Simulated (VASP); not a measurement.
# AlCl2F (P4/mmm) in VASP: relaxation of cell and atoms with PBE

Aim: the relaxation of cell and atoms of AlCl2F with PBE.

All numbers are computed with VASP 6.6.1; they aren't measurements. Logs are shortened: lines on timing, memory, paths and dates and some standing lists are left out, and cuts for length are marked.

## 1. The cell of the first run

Symmetry: P4/mmm, No. 123, tetragonal system. The conventional cell has a = 3.152 Å, b = 3.152 Å, c = 6.066 Å, α = 90.00°, β = 90.00°, γ = 90.00°. Within 3.5 Å of Al (site symmetry 4/mmm) lie 8 Cl at 2.65 Å and 2 F at 3.03 Å and 4 Al at 3.15 Å. Cl (site symmetry 4mm) has 4 Al at 2.65 Å and 4 F at 2.75 Å and 6 Cl at 2.85 to 3.22 Å within 3.5 Å. Within 3.6 Å of F (site symmetry 4/mmm) lie 8 Cl at 2.75 Å and 2 Al at 3.03 Å and 4 F at 3.15 Å.

The cell was generated, and may not be a known phase.

## 2. Relaxation of cell and atoms, PBE

INCAR

```
SYSTEM = AlCl2F
PREC     = Accurate       ! precision mode
ENCUT    = 600            ! plane-wave cutoff, eV
EDIFF    = 1E-7           ! SCF threshold, eV
ISMEAR   = 0              ! smearing method
SIGMA    = 0.1            ! smearing width, eV
LREAL    = .FALSE.        ! projectors in reciprocal space
LASPH    = .TRUE.         ! aspherical terms in the spheres
NELM     = 120            ! most SCF steps
ALGO     = Normal         ! electronic algorithm
ISIF     = 3              ! what is computed and relaxed
LWAVE    = .FALSE.        ! write WAVECAR
LCHARG   = .FALSE.        ! write CHGCAR
GGA      = PE             ! functional
IBRION   = 2              ! ionic algorithm
NSW      = 100            ! ionic steps
EDIFFG   = -0.01          ! ionic threshold
GGA_COMPAT= .FALSE.      
NELMIN   = 4
```

KPOINTS

```
Automatic mesh
0
G
  14 14 8
  0 0 0
```

POSCAR

```
AlCl2F
1.0
    3.1519490736      0.0000000000      0.0000000000
    0.0000000000      3.1519490736      0.0000000000
    0.0000000000      0.0000000000      6.0662516749
Al Cl F
1 2 1
Direct
    0.0000000000      0.0000000000      0.5000000000
    0.5000000000      0.5000000000      0.2649959486
    0.5000000000      0.5000000000      0.7350040514
    0.0000000000      0.0000000000      0.0000000000
```

Potentials or basis: VASP PAW PBE potentials, release 64 (Al, Cl, F).

The run is started by

```sh
> cat potpaw_PBE.64/Al/POTCAR potpaw_PBE.64/Cl/POTCAR potpaw_PBE.64/F/POTCAR > POTCAR
> mpirun -np 1 vasp_std > vasp.out
```

OUTCAR:

```text
SYSTEM = AlCl2F
   PREC = Accurate
   ENCUT = 600
   EDIFF = 1E-7
   ISMEAR = 0
   LREAL = .FALSE.
   LASPH = .TRUE.
   NELM = 120
   ISIF = 3
   GGA = PE
   IBRION = 2
   NSW = 100
   EDIFFG = -0.01
   NELMIN = 4

 ion  position               nearest neighbor table
   1  0.000  0.000  0.500-   2 2.65   3 2.65   2 2.65   3 2.65   2 2.65   3 2.65   2 2.65   3 2.65

   2  0.500  0.500  0.265-   1 2.65   1 2.65   1 2.65   1 2.65
   3  0.500  0.500  0.735-   1 2.65   1 2.65   1 2.65   1 2.65
   4  0.000  0.000  0.000-

  LATTYP: Found a simple tetragonal cell.
 ALAT       =     3.1519490736
 C/A-ratio  =     1.9246033274

  Lattice vectors:

 A1 = (   3.1519490736,   0.0000000000,   0.0000000000)
 A2 = (   0.0000000000,   3.1519490736,   0.0000000000)
 A3 = (   0.0000000000,   0.0000000000,   6.0662516749)

Analysis of symmetry for initial positions (statically):
=====================================================================
 Subroutine PRICEL returns:
 Original cell was already a primitive cell.

 Routine SETGRP: Setting up the symmetry group for a
 simple tetragonal supercell.

 Subroutine GETGRP returns: Found 16 space group operations
 (whereof 16 operations were pure point group operations)
 out of a pool of 16 trial point group operations.

The static configuration has the point symmetry D_4h.

Analysis of symmetry for dynamics (positions and initial velocities):
=====================================================================
 Subroutine PRICEL returns:
 Original cell was already a primitive cell.

 Routine SETGRP: Setting up the symmetry group for a
 simple tetragonal supercell.

 Subroutine GETGRP returns: Found 16 space group operations
 (whereof 16 operations were pure point group operations)
 out of a pool of 16 trial point group operations.

The dynamic configuration has the point symmetry D_4h.

 Subroutine INISYM returns: Found 16 space group operations
 (whereof 16 operations are pure point group operations),
 and found     1 'primitive' translations

----------------------------------------------------------------------------------------

                                     Primitive cell

  volume of cell :      60.2669

  direct lattice vectors                    reciprocal lattice vectors
     3.151949074  0.000000000  0.000000000     0.317264009  0.000000000  0.000000000
     0.000000000  3.151949074  0.000000000     0.000000000  0.317264009  0.000000000
     0.000000000  0.000000000  6.066251675     0.000000000  0.000000000  0.164846441

  length of vectors
     3.151949074  3.151949074  6.066251675     0.317264009  0.317264009  0.164846441

  position of ions in fractional coordinates (direct lattice)
     0.000000000  0.000000000  0.500000000
     0.500000000  0.500000000  0.264995949
     0.500000000  0.500000000  0.735004051
     0.000000000  0.000000000  0.000000000

  ion indices of the primitive-cell ions
   primitive index   ion index
                 1           1
                 2           2
                 3           3
                 4           4

----------------------------------------------------------------------------------------

 KPOINTS: Automatic mesh

Automatic generation of k-mesh.
 Grid dimensions read from file:
 generate k-points for:   14   14    8

 Generating k-lattice:

  Cartesian coordinates                     Fractional coordinates (reciprocal lattice)
     0.022661715  0.000000000  0.000000000     0.071428571  0.000000000  0.000000000
     0.000000000  0.022661715  0.000000000     0.000000000  0.071428571  0.000000000
     0.000000000  0.000000000  0.020605805     0.000000000  0.000000000  0.125000000

  Length of vectors
     0.022661715  0.022661715  0.020605805

  Shift w.r.t. Gamma in fractional coordinates (k-lattice)
     0.000000000  0.000000000  0.000000000

 Subroutine IBZKPT returns following result:
 ===========================================

 Found    180 irreducible k-points:

 Following reciprocal coordinates:
            Coordinates               Weight
  0.000000  0.000000  0.000000      1.000000
  0.071429  0.000000  0.000000      4.000000
  0.142857  0.000000  0.000000      4.000000
  0.214286  0.000000  0.000000      4.000000
  0.285714  0.000000  0.000000      4.000000
  0.357143  0.000000  0.000000      4.000000
[... 16 lines left out ...]
  0.285714  0.214286  0.000000      8.000000
  0.357143  0.214286  0.000000      8.000000
 [... further k-points ...]
   k-points           NKPTS =    180   k-points in BZ     NKDIM =    180   number of bands    NBANDS=     16
   number of dos      NEDOS =    301   number of ions     NIONS =      4
   total plane-waves  NPLWV =  37632
   dimension x,y,z NGX =    28 NGY =   28 NGZ =   48
   dimension x,y,z NGXF=    56 NGYF=   56 NGZF=   96
   ions per type =               1   2   1
   NGX,Y,Z   is equivalent  to a cutoff of  14.77, 14.77, 13.15 a.u.
   NGXF,Y,Z  is equivalent  to a cutoff of  29.54, 29.54, 26.31 a.u.
 SYSTEM =  AlCl2F
   PREC   = accura    normal or accurate (medium, high low for compatibility)
   ISTART =      0    job   : 0-new  1-cont  2-samecut
   ICHARG =      2    charge: 1-file 2-atom 10-const
   ISPIN  =      1    spin polarized calculation?
   LNONCOLLINEAR =      F non collinear calculations
   LSORBIT =      F    spin-orbit coupling
   LASPH  =      T    aspherical Exc in radial PAW
   ENCUT  =  600.0 eV  44.10 Ry    6.64 a.u.   6.30  6.30 12.12*2*pi/ulx,y,z
   NELM   =    120;   NELMIN=  4; NELMDL= -5     # of ELM steps
   EDIFF  = 0.1E-06   stopping-criterion for ELM
   LREAL  =      F    real-space projection
   EDIFFG = -.1E-01   stopping-criterion for IOM
   NSW    =    100    number of steps for IOM
   IBRION =      2    ionic relax: 0-MD 1-quasi-New 2-CG
   NFREE  =      1    steps in history (QN), initial steepest desc. (CG)
   ISIF   =      3    stress and relaxation
   ISYM   =      2    0-nonsym 1-usesym 2-fastsym
   POTIM  = 0.5000    time-step for ionic-motion
   TEBEG  =    0.0;   TEEND  =   0.0 temperature during run
   PSTRESS=    0.0 pullay stress
   NELECT =      24.0000    total number of electrons
   NUPDOWN=      -1.0000    fix difference up-down
   EMIN   =  10.00;   EMAX   =-10.00  energy-range for DOS
   EFERMI =   0.00;   METHOD = LEGACY
   ISMEAR =     0;   SIGMA  =   0.10  broadening in eV -4-tet -1-fermi 0-gaus
   EFERMI_NEDOS =   21; number of points for ismear=-14 and -15
   IALGO  =     38    algorithm
   IMIX   =      4    mixing-type and parameters
     AMIX     =   0.40;   BMIX     =  1.00
     AMIX_MAG =   1.60;   BMIX_MAG =  1.00
  volume/ion in A,a.u.               =      15.07       101.68
  Fermi-wavevector in a.u.,A,eV,Ry     =   1.204441  2.276064 19.737684  1.450679
  Thomas-Fermi vector in A             =   2.340166
   LORBIT       =      0    0 simple, 1 ext, 2 COOP (PROOUT), +10 PAW based schemes
   GGA     = PE    functional components
   LHFCALC =     F    Hartree Fock is set to
   AEXX    =    0.0000 exact exchange contribution
   IVDW    =     0    specifies the selected vdW correction
   LEPSILON=     F    determine dielectric tensor
   LRPA    =     F    only Hartree local field effects (RPA)
 conjugate gradient relaxation of ions
 non-spin polarized calculation
 Gauss-broadening in eV      SIGMA  =   0.10
  energy-cutoff  :      600.00
  volume of cell :       60.27
 maximum number of plane-waves:      2036
 NGX is ok and might be reduce to    28
   NGX = 13   NGY = 13   NGZ = 25

--------------------------------------- Ionic step        1  -------------------------------------------

 number of electron      24.0000002 magnetization

 Free energy of the ion-electron system (eV)
  ---------------------------------------------------
  ext. energy  EPLUGINS =         0.00000000
  ---------------------------------------------------
  free energy    TOTEN  =       -11.54596529 eV

  energy without entropy =      -11.53714425  energy(sigma->0) =      -11.54155477

------------------------ aborting loop because EDIFF is reached ----------------------------------------

  FORCE on cell =-STRESS in cart. coord.  units (eV):
  Direction    XX          YY          ZZ          XY          YZ          ZX
  --------------------------------------------------------------------------------------
  -------------------------------------------------------------------------------------
  Total       -0.0902796     -0.0902796     -0.2164352      0.0000000      0.0000000     -0.0000000
  in kB       -2.4000562     -2.4000562     -5.7538657      0.0000000      0.0000000     -0.0000000
  external PRESSURE =      -3.5179927 kB  Pullay stress =       0.0000000 kB
[... 99 lines left out ...]
  energy  without entropy=      -11.5376222485  energy(sigma->0) =      -11.54197184

--------------------------------------- Ionic step        4  -------------------------------------------

 number of electron      24.0000002 magnetization

 Free energy of the ion-electron system (eV)
  ---------------------------------------------------
  ext. energy  EPLUGINS =         0.00000000
  ---------------------------------------------------
  free energy    TOTEN  =       -11.54634059 eV

  energy without entropy =      -11.53768757  energy(sigma->0) =      -11.54201408

 E-fermi :   4.7192     XC(G=0): -10.3470

 val. band max:        4.7123172136   @ k =   0.4286   0.3571   0.0000
 cond. band min:       4.7242659266   @ k =   0.5000   0.5000   0.5000
 fundamental gap:      0.0119487130
 Fermi energy:         4.7192269999

 k-point     1 :       0.0000    0.0000    0.0000
  band No.  band energies     occupation
      1     -15.0329      2.00000
      2     -11.9716      2.00000
      3     -10.9008      2.00000
      4      -2.0145      2.00000
      5       1.5884      2.00000
      6       1.5884      2.00000
[... 8 lines left out ...]
     15       9.8736      0.00000
     16      12.0094      0.00000
[... 420 lines left out ...]
  band No.  band energies     occupation
      1     -14.7873      2.00000
      2     -11.2024      2.00000
      3     -10.1261      2.00000
      4      -2.2301      2.00000
      5      -0.7605      2.00000
      6      -0.2577      2.00000
[... 8 lines left out ...]
     15       9.3909      0.00000
     16      10.6301      0.00000

 [... further k-points ...]

------------------------ aborting loop because EDIFF is reached ----------------------------------------

  FORCE on cell =-STRESS in cart. coord.  units (eV):
  Direction    XX          YY          ZZ          XY          YZ          ZX
  --------------------------------------------------------------------------------------
  -------------------------------------------------------------------------------------
  Total       -0.0019774     -0.0019774     -0.0239496      0.0000000     -0.0000000      0.0000000
  in kB       -0.0527914     -0.0527914     -0.6393835      0.0000000     -0.0000000      0.0000000
  external PRESSURE =      -0.2483221 kB  Pullay stress =       0.0000000 kB
[... 19 lines left out ...]
  FREE ENERGIE OF THE ION-ELECTRON SYSTEM (eV)
  ---------------------------------------------------
  free  energy   TOTEN  =       -11.5463405896 eV

  energy  without entropy=      -11.5376875706  energy(sigma->0) =      -11.54201408

 reached required accuracy - stopping structural energy minimisation
```

Wall time 7.8 min (1 thread of Oxide Virtual Turin-like, shared host); peak memory 0.31 GiB.

What came out:

- Free energy: -11.5463 eV
- Relaxed volume: 15.00 Å³/atom
- Relaxed cell: a = 3.149 Å, b = 3.149 Å, c = 6.052 Å, α = 90.00°, β = 90.00°, γ = 90.00°
- Space group after relaxing (to 0.1 Å): P4/mmm (No. 123)
- Energy gained by relaxing: 0.1 meV/atom
- Ionic steps: 4
- Pressure after relaxing: 0.0 GPa
- Largest force after relaxing: 0.007 eV/Å
- Band gap on the k mesh: zero (bands 12 and 13 overlap by 1.03 eV)

Forces in eV/Å, atoms in the order of the input:
```
Al   0.000  0.000  0.000
Cl   0.000  0.000 -0.007
Cl   0.000  0.000  0.007
F    0.000  0.000  0.000
```

Step by step:
| step | energy change (eV) | largest force (eV/Å) | pressure (GPa) | volume (Å³) |
| --- | --- | --- | --- | --- |
| 1 | 0.0000 | 0.0421 | -0.35 | 60.27 |
| 2 | -0.0003 | 0.0319 | 0.06 | 59.98 |
| 3 | -0.0004 | 0.0149 | -0.03 | 60.04 |
| 4 | -0.0004 | 0.0074 | -0.02 | 60.01 |

Final structure:
```xyz
4
Lattice="3.1489 0.0000 0.0000 0.0000 3.1489 0.0000 0.0000 0.0000 6.0524" Properties=species:S:1:pos:R:3 pbc="T T T"
Al    0.0000    3.1489    3.0262
Cl    1.5745    1.5745    1.6048
Cl    1.5745    1.5745    4.4476
F     0.0000    3.1489    6.0524
```

Levels at points of the mesh, in eV from the Fermi level:
```csv
k point,band 8,band 9,band 10,band 11,band 12,band 13,band 14,band 15,band 16
"(0.00, 0.00, 0.00)",-1.96,-1.96,-0.74,-0.31,-0.31,0.41,4.71,5.15,7.29
"(0.50, 0.00, 0.00)",-1.46,-1.22,-0.81,-0.54,-0.51,1.43,4.10,6.70,7.60
"(0.50, 0.50, 0.00)",-4.51,-1.68,-1.42,-1.33,-1.33,-0.78,3.93,4.02,4.02
"(0.00, 0.00, 0.50)",-2.43,-2.43,-1.68,-0.10,-0.10,1.54,4.31,4.78,8.01
"(0.50, 0.00, 0.50)",-2.19,-1.57,-1.26,-0.51,0.02,2.07,4.06,6.61,7.13
"(0.50, 0.50, 0.50)",-3.73,-2.48,-1.95,-0.76,-0.76,0.01,2.89,3.70,3.70
```
